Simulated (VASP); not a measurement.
Set up this calculation in VASP 6.6.1, as the native input.

```
Task                   : relaxation of cell and atoms
Functional             : PBE
Potentials or basis    : VASP PAW PBE potentials, release 64 (Sr_sv, Hf_pv, O)
Cutoff                 : 600 eV
k mesh                 : 4 × 4 × 4
Occupations            : gaussian, width 0.1 eV
Spin                   : no spin polarisation
Dipole correction      : no
Further INCAR settings : ALGO = Normal; EDIFF = 1e-07; IBRION = 2; EDIFFG = -0.04; NSW = 90; ISIF = 3
```

The structure of Sr4HfO lies in POSCAR:

```
Sr4HfO
1.0
    4.4531106900      0.0000000000      0.0000000000
    0.0000000000      4.4531106900      0.0000000000
    0.0000000000      0.0000000000      7.2937446000
Sr Hf O
4 1 1
Direct
    0.5000000000      0.5000000000      0.7959481500
    0.5000000000      0.5000000000      0.2040518500
    0.5000000000      0.0000000000      0.5000000000
    0.0000000000      0.5000000000      0.5000000000
    0.0000000000      0.0000000000      0.0000000000
    0.5000000000      0.5000000000      0.5000000000
```

The cell was generated, and may not be a known phase.

The input as run:

INCAR

```
SYSTEM = Sr4HfO
PREC = Accurate
ENCUT = 600
EDIFF = 1E-7
ISMEAR = 0
SIGMA = 0.1
LREAL = .False.
LASPH = .True.
NELM = 80
ALGO = Normal
ISIF = 3
LWAVE = .False.
LCHARG = .False.
GGA = PE
IBRION = 2
NSW = 90
EDIFFG = -0.04
```

KPOINTS

```
regular mesh
0
Gamma
  4 4 4
  0 0 0
```

Potentials or basis: VASP PAW PBE potentials, release 64 (Sr_sv, Hf_pv, O).

The run is started by

```console
$ cat potpaw_PBE.64/Sr_sv/POTCAR potpaw_PBE.64/Hf_pv/POTCAR potpaw_PBE.64/O/POTCAR > POTCAR
$ mpirun -np 1 vasp_std > vasp.out
```

It gave:

```
Relaxed volume                        : 35.88 Å³/atom
Relaxed cell                          : a = 4.853 Å, b = 4.853 Å, c = 9.141 Å, α = 90.00°, β = 90.00°, γ = 90.00°
Space group after relaxing (to 0.1 Å) : P4/mmm (No. 123)
Energy gained by relaxing             : 662.3 meV/atom
Ionic steps                           : 11
Pressure after relaxing               : 0.0 GPa
Largest force after relaxing          : 0.013 eV/Å
Band gap on the k mesh                : zero (bands 28 and 29 overlap by 0.24 eV)
```

Caveat: the volume moved by over 15 % at a fixed basis, so the end points are rough; spin-orbit coupling is left out, which moves the levels of the heavy elements.

It took 20 min on 1 thread of AMD EPYC 7R43 64-Core Processor (Zen 3) (shared host), peak memory 0.29 GiB.
